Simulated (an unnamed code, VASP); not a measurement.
# Two plane-wave programs on W

```
CELL_PARAMETERS angstrom
0.00000 2.09090 1.96910
2.09090 0.00000 1.96910
2.09090 2.09090 0.00000
ATOMIC_POSITIONS crystal
W 0.00000 0.00000 0.00000
```

Change from the starting cell: strain +0.030 along x and y, -0.030 along z, atoms carried along.

Alike in both runs: task single point; functional PBEsol; k mesh 20 × 20 × 20; occupations gaussian, width 0.15 eV; no spin polarisation.

```csv
,VASP,unnamed code
version,VASP 6.6.1,unnamed code
potentials or method,"VASP PAW PBE potentials, release 64 (W_sv)","scalar-relativistic, plane waves, PAW"
plane-wave cutoff (eV),520,420
valence electrons in the cell,14,14
```

The unnamed code gave:

- gap on the k mesh at the Fermi level (eV): none
- pressure (GPa): -19.6
- traceless stress, the component that is largest in VASP (GPa): -10.71

Question: What did VASP give for the same quantities?

Answer: gap on the k mesh at the Fermi level (eV): none; pressure (GPa): -19.3; traceless stress, the component that is largest in VASP (GPa): -10.75.

VASP's potentials were made for PBE, not for PBEsol. A gap of «none» marks a metal or a gap that the smearing closes.

Spin-orbit coupling is off throughout.

Time and hardware:

- unnamed code: 5.7 s of wall time on 1 thread of an Arm Neoverse V2, started by `dft run input.yaml --threads 1 --pin off --max-ram 2560MiB --backend cpu --events-out ev --progress --plain --runs-dir out`.

Each time is that of a single run on a shared host, so it is rough. A run may also have computed things that aren't shown. The unnamed code was a development build. These times show the scale of the cost.
